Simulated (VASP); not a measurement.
# CuO (C2/c) in VASP: electric field gradients with PBE

Aim: the electric field gradients of CuO with PBE.

Everything below comes from runs of VASP 6.6.1. Logs are shortened: lines on timing, memory, paths and dates and some standing lists are left out, and cuts for length are marked.

**1. The cell of the first run**

The typed cell holds 4 atoms: a = 2.948 Å, b = 2.948 Å, c = 5.152 Å, α = 90.01°, β = 90.01°, γ = 89.85°.

**2. Electric field gradients, PBE**

File INCAR:

```
ALGO = Normal
EDIFF = 1E-8
ENCUT = 520
GGA = PE
GGA_COMPAT = False
ISIF = 2
ISMEAR = 0
LASPH = True
LCHARG = False
LEFG = True
LREAL = False
LWAVE = False
NBANDS = 25
NELM = 120
PREC = Accurate
SIGMA = 0.05
```

File KPOINTS:

```
k-points
0
Gamma
  12 12 8
```

File POSCAR:

```
CuO
1.0
    2.0811537784     -2.0820804211      0.1647375781
    2.0811537784      2.0820804211      0.1647375781
   -0.4083622930      0.0000000000      5.1355966224
Cu O
2 2
Direct
   -0.0057500000      0.4942500000      0.0018500000
    0.4942500000     -0.0057500000      0.5018500000
    0.4943161646      0.4941838353      0.2518500000
    0.4941838353      0.4943161646      0.7518500000
```

Potentials or basis: VASP PAW PBE potentials, release 64 (Cu, O).

The run is started by

```
$ cat potpaw_PBE.64/Cu/POTCAR potpaw_PBE.64/O/POTCAR > POTCAR
$ mpirun -np 1 vasp_std > vasp.out
```

OUTCAR:

```text
EDIFF = 1E-8
   ENCUT = 520
   GGA = PE
   ISIF = 2
   ISMEAR = 0
   LASPH = True
   LREAL = False
   NELM = 120
   PREC = Accurate

 ion  position               nearest neighbor table
   1  0.994  0.494  0.002-   3 1.96   4 1.96   4 1.96   3 1.96
   2  0.494  0.994  0.502-   4 1.96   3 1.96   3 1.96   4 1.96
   3  0.494  0.494  0.252-   1 1.96   2 1.96   2 1.96   1 1.96
   4  0.494  0.494  0.752-   2 1.96   1 1.96   1 1.96   2 1.96

  LATTYP: Found a base centered monoclinic cell.
 ALAT       =     4.1753273017
 B/A-ratio  =     0.9973256086
 C/A-ratio  =     1.2338689504
 COS(beta)  =    -0.0003569404

  Lattice vectors:

 A1 = (   2.0811537784,  -2.0820804211,   0.1647375781)
 A2 = (   2.0811537784,   2.0820804211,   0.1647375781)
 A3 = (  -0.4083622930,   0.0000000000,   5.1355966224)

Analysis of symmetry for initial positions (statically):
=====================================================================
 Subroutine PRICEL returns:
 Original cell was already a primitive cell.

 Routine SETGRP: Setting up the symmetry group for a
 base centered monoclinic supercell.

 Subroutine GETGRP returns: Found  4 space group operations
 (whereof  1 operations were pure point group operations)
 out of a pool of  4 trial point group operations.

The static configuration has the point symmetry C_1 .
 The point group associated with its full space group is C_2h.

Analysis of symmetry for dynamics (positions and initial velocities):
=====================================================================
 Subroutine PRICEL returns:
 Original cell was already a primitive cell.

 Routine SETGRP: Setting up the symmetry group for a
 base centered monoclinic supercell.

 Subroutine GETGRP returns: Found  4 space group operations
 (whereof  1 operations were pure point group operations)
 out of a pool of  4 trial point group operations.

The dynamic configuration has the point symmetry C_1 .
 The point group associated with its full space group is C_2h.

 Subroutine INISYM returns: Found  4 space group operations
 (whereof  1 operations are pure point group operations),
 and found     1 'primitive' translations

----------------------------------------------------------------------------------------

                                     Primitive cell

  volume of cell :      44.7865

  direct lattice vectors                    reciprocal lattice vectors
     2.081153778 -2.082080421  0.164737578     0.238748607 -0.240144422  0.018984343
     2.081153778  2.082080421  0.164737578     0.238748607  0.240144422  0.018984343
    -0.408362293  0.000000000  5.135596622    -0.015316961  0.000000000  0.193501399

  length of vectors
     2.948456952  2.948456952  5.151806715     0.339161681  0.339161681  0.194106673

  position of ions in fractional coordinates (direct lattice)
     0.994250000  0.494250000  0.001850000
     0.494250000  0.994250000  0.501850000
     0.494316165  0.494183835  0.251850000
     0.494183835  0.494316165  0.751850000

  ion indices of the primitive-cell ions
   primitive index   ion index
                 1           1
                 2           2
                 3           3
                 4           4

----------------------------------------------------------------------------------------

 KPOINTS: k-points

Automatic generation of k-mesh.
 Grid dimensions read from file:
 generate k-points for:   12   12    8

 Generating k-lattice:

  Cartesian coordinates                     Fractional coordinates (reciprocal lattice)
     0.019895717 -0.020012035  0.001582029     0.083333333  0.000000000  0.000000000
     0.019895717  0.020012035  0.001582029     0.000000000  0.083333333  0.000000000
    -0.001914620  0.000000000  0.024187675     0.000000000  0.000000000  0.125000000

  Length of vectors
     0.028263473  0.028263473  0.024263334

  Shift w.r.t. Gamma in fractional coordinates (k-lattice)
     0.000000000  0.000000000  0.000000000

 Subroutine IBZKPT returns following result:
 ===========================================

 Found    320 irreducible k-points:

 Following reciprocal coordinates:
            Coordinates               Weight
  0.000000  0.000000  0.000000      1.000000
  0.083333  0.000000 -0.000000      4.000000
  0.166667  0.000000  0.000000      4.000000
  0.250000  0.000000  0.000000      4.000000
  0.333333  0.000000 -0.000000      4.000000
  0.416667  0.000000 -0.000000      4.000000
[... 16 lines left out ...]
  0.500000  0.166667  0.000000      4.000000
 -0.416667  0.166667  0.000000      4.000000
 [... further k-points ...]
   k-points           NKPTS =    320   k-points in BZ     NKDIM =    320   number of bands    NBANDS=     25
   number of dos      NEDOS =    301   number of ions     NIONS =      4
   total plane-waves  NPLWV =  23040
   dimension x,y,z NGX =    24 NGY =   24 NGZ =   40
   dimension x,y,z NGXF=    48 NGYF=   48 NGZF=   80
   ions per type =               2   2
   NGX,Y,Z   is equivalent  to a cutoff of  13.53, 13.53, 12.91 a.u.
   NGXF,Y,Z  is equivalent  to a cutoff of  27.06, 27.06, 25.82 a.u.
 SYSTEM =  unknown system
   PREC   = accura    normal or accurate (medium, high low for compatibility)
   ISTART =      0    job   : 0-new  1-cont  2-samecut
   ICHARG =      2    charge: 1-file 2-atom 10-const
   ISPIN  =      1    spin polarized calculation?
   LNONCOLLINEAR =      F non collinear calculations
   LSORBIT =      F    spin-orbit coupling
   LASPH  =      T    aspherical Exc in radial PAW
   ENCUT  =  520.0 eV  38.22 Ry    6.18 a.u.   5.48  5.48  9.58*2*pi/ulx,y,z
   NELM   =    120;   NELMIN=  2; NELMDL= -5     # of ELM steps
   EDIFF  = 0.1E-07   stopping-criterion for ELM
   LREAL  =      F    real-space projection
   EDIFFG = 0.1E-06   stopping-criterion for IOM
   NSW    =      0    number of steps for IOM
   IBRION =     -1    ionic relax: 0-MD 1-quasi-New 2-CG
   NFREE  =      0    steps in history (QN), initial steepest desc. (CG)
   ISIF   =      2    stress and relaxation
   ISYM   =      2    0-nonsym 1-usesym 2-fastsym
   POTIM  = 0.5000    time-step for ionic-motion
   TEBEG  =    0.0;   TEEND  =   0.0 temperature during run
   PSTRESS=    0.0 pullay stress
   NELECT =      34.0000    total number of electrons
   NUPDOWN=      -1.0000    fix difference up-down
   EMIN   =  10.00;   EMAX   =-10.00  energy-range for DOS
   EFERMI =   0.00;   METHOD = LEGACY
   ISMEAR =     0;   SIGMA  =   0.05  broadening in eV -4-tet -1-fermi 0-gaus
   EFERMI_NEDOS =   21; number of points for ismear=-14 and -15
   IALGO  =     38    algorithm
   IMIX   =      4    mixing-type and parameters
     AMIX     =   0.40;   BMIX     =  1.00
     AMIX_MAG =   1.60;   BMIX_MAG =  1.00
  volume/ion in A,a.u.               =      11.20        75.56
  Fermi-wavevector in a.u.,A,eV,Ry     =   1.493431  2.822176 30.345583  2.230337
  Thomas-Fermi vector in A             =   2.605833
   LORBIT       =      0    0 simple, 1 ext, 2 COOP (PROOUT), +10 PAW based schemes
   GGA     = PE    functional components
   LHFCALC =     F    Hartree Fock is set to
   AEXX    =    0.0000 exact exchange contribution
   IVDW    =     0    specifies the selected vdW correction
   LEPSILON=     F    determine dielectric tensor
   LRPA    =     F    only Hartree local field effects (RPA)
 non-spin polarized calculation
 Gauss-broadening in eV      SIGMA  =   0.05
  energy-cutoff  :      520.00
  volume of cell :       44.79
 maximum number of plane-waves:      1236
 NGX is ok and might be reduce to    24

 number of electron      33.9999993 magnetization

 Free energy of the ion-electron system (eV)
  ---------------------------------------------------
  ext. energy  EPLUGINS =         0.00000000
  ---------------------------------------------------
  free energy    TOTEN  =       -19.73042933 eV

  energy without entropy =      -19.72655129  energy(sigma->0) =      -19.72849031

 E-fermi :   4.7699     XC(G=0): -11.2575

 val. band max:        4.7680369756   @ k =   0.3333   0.0833   0.0000
 cond. band min:       4.7710489338   @ k =   0.4167   0.2500   0.3750
 fundamental gap:      0.0030119582
 Fermi energy:         4.7699458695

 k-point     1 :       0.0000    0.0000    0.0000
  band No.  band energies     occupation
      1     -14.9476      2.00000
      2     -13.6548      2.00000
      3      -3.2345      2.00000
      4      -0.6004      2.00000
      5      -0.5949      2.00000
      6       1.0880      2.00000
[... 17 lines left out ...]
     24      19.1824      0.00000
     25      19.4846      0.00000

 k-point     2 :       0.0833    0.0000   -0.0000
  band No.  band energies     occupation
      1     -14.9125      2.00000
      2     -13.6441      2.00000
      3      -3.1716      2.00000
      4      -0.6300      2.00000
      5      -0.5795      2.00000
      6       0.6762      2.00000
[... 17 lines left out ...]
     24      19.2932      0.00000
     25      19.5255      0.00000

 k-point     3 :       0.1667    0.0000    0.0000
  band No.  band energies     occupation
      1     -14.8137      2.00000
      2     -13.6148      2.00000
      3      -2.9944      2.00000
      4      -0.7024      2.00000
      5      -0.5295      2.00000
      6      -0.0957      2.00000
[... 17 lines left out ...]
     24      19.5364      0.00000
     25      19.5479      0.00000

 k-point     4 :       0.2500    0.0000    0.0000
  band No.  band energies     occupation
      1     -14.6737      2.00000
      2     -13.5743      2.00000
      3      -2.7391      2.00000
      4      -0.9042      2.00000
      5      -0.7645      2.00000
      6      -0.4593      2.00000
[... 17 lines left out ...]
     24      19.2606      0.00000
     25      19.6471      0.00000
[... 477 lines left out ...]
 k-point    22 :       0.4167    0.1667   -0.0000
  band No.  band energies     occupation
      1     -14.2939      2.00000
      2     -13.4742      2.00000
      3      -2.0230      2.00000
      4      -1.9099      2.00000
      5      -0.5993      2.00000
      6      -0.4209      2.00000
[... 17 lines left out ...]
     24      17.7257      0.00000
     25      18.3288      0.00000

 k-point    23 :       0.5000    0.1667    0.0000
  band No.  band energies     occupation
      1     -14.2528      2.00000
      2     -13.4637      2.00000
      3      -2.1092      2.00000
      4      -1.8954      2.00000
      5      -0.5043      2.00000
      6      -0.4647      2.00000
[... 17 lines left out ...]
     24      17.8088      0.00000
     25      17.8231      0.00000

 k-point    24 :      -0.4167    0.1667    0.0000
  band No.  band energies     occupation
      1     -14.2936      2.00000
      2     -13.4741      2.00000
      3      -2.0231      2.00000
      4      -1.9104      2.00000
      5      -0.6035      2.00000
      6      -0.4183      2.00000
[... 17 lines left out ...]
     24      17.7076      0.00000
     25      18.3230      0.00000

 [... further k-points ...]
[... 5 lines left out ...]
  --------------------------------------------------------------------------------------
  -------------------------------------------------------------------------------------
  Total        0.1481051      0.1577270      0.2623821      0.0000000      0.0000000     -0.0069098
  in kB        5.2982556      5.6424668      9.3863603      0.0000000      0.0000000     -0.2471880
  external PRESSURE =       6.7756942 kB  Pullay stress =       0.0000000 kB

 VOLUME and BASIS-vectors are now :
 -----------------------------------------------------------------------------
  energy-cutoff  :      520.00
  volume of cell :       44.79
      direct lattice vectors                 reciprocal lattice vectors
     2.081153778 -2.082080421  0.164737578     0.238748607 -0.240144422  0.018984343
     2.081153778  2.082080421  0.164737578     0.238748607  0.240144422  0.018984343
    -0.408362293  0.000000000  5.135596622    -0.015316961  0.000000000  0.193501399

 POSITION                                       TOTAL-FORCE (eV/Angst)
 -----------------------------------------------------------------------------------
      3.09704     -1.04104      0.25471         0.000000      0.000000     -0.000000
      2.89286      1.04104      2.82251        -0.000000      0.000000      0.000000
      1.95437     -0.00028      1.45624        -0.000000     -0.000622      0.000000
      1.75019      0.00028      4.02404        -0.000000      0.000622      0.000000
 -----------------------------------------------------------------------------------
    total drift:                                0.000329      0.000000     -0.000335

  FREE ENERGIE OF THE ION-ELECTRON SYSTEM (eV)
  ---------------------------------------------------
  free  energy   TOTEN  =       -19.7304293302 eV

  energy  without entropy=      -19.7265512902  energy(sigma->0) =      -19.72849031

 Electric field gradients (V/A^2)
---------------------------------------------------------------------
 ion       V_xx      V_yy      V_zz      V_xy      V_xz      V_yz
---------------------------------------------------------------------
   1      -1.858    -1.813     3.671     2.990    -0.451     0.264
   2      -1.858    -1.813     3.671    -2.990    -0.451    -0.264
   3      -1.808    -2.237     4.045    -0.000    -0.492     0.000
   4      -1.808    -2.237     4.045     0.000    -0.492    -0.000
---------------------------------------------------------------------

 Electric field gradients after diagonalization (V/A^2)
 (convention: |V_zz| > |V_xx| > |V_yy|)
----------------------------------------------------------------------
 ion       V_xx      V_yy      V_zz     asymmetry (V_yy - V_xx)/ V_zz
----------------------------------------------------------------------
   1       3.708     1.148    -4.855       0.527
   2       3.708     1.148    -4.855       0.527
   3      -2.237    -1.849     4.086       0.095
   4      -2.237    -1.849     4.086       0.095
----------------------------------------------------------------------

           NMR quadrupolar parameters

 Cq : quadrupolar parameter    Cq=e*Q*V_zz/h
 eta: asymmetry parameters     (V_yy - V_xx)/ V_zz
 Q  : nuclear electric quadrupole moment in mb (millibarn)
----------------------------------------------------------------------
 ion       Cq(MHz)       eta       Q (mb)
----------------------------------------------------------------------
   1      -0.012       0.527       1.000
   2      -0.012       0.527       1.000
   3       0.010       0.095       1.000
   4       0.010       0.095       1.000
----------------------------------------------------------------------
```

Run time: 5.4 min. Hardware: 1 thread of Oxide Virtual Turin-like, shared host; peak memory 0.36 GiB.

Results:

```yaml
Free_energy: -19.7304 eV
Pressure: 0.7 GPa
Band_gap_on_the_k_mesh: zero (bands 17 and 18 overlap by 1.18 eV)
Largest_electric_field_gradient_by_atom: Cu -4.9; O +4.1 V/Å²
```

Stress tensor (GPa, compression positive):
```
 0.53  0.00 -0.02
 0.00  0.56  0.00
-0.02  0.00  0.94
```

Electric field gradients, principal values (V/Å²):
| atom | least | middle | greatest (by size) |
| --- | --- | --- | --- |
| 1 Cu | 1.148 | 3.708 | -4.855 |
| 2 Cu | 1.148 | 3.708 | -4.855 |
| 3 O | -1.849 | -2.237 | 4.086 |
| 4 O | -1.849 | -2.237 | 4.086 |

Caveat: without QUAD_EFG the Cq values of the log hold for a quadrupole moment of 1 mb, not for the nuclei; semilocal functionals often make such compounds metallic where correlation or magnetic order opens a gap, which also shifts bond lengths. With open d or f shells a metallic result of PBE can be an artefact of self-interaction; +U or a hybrid may open a gap.
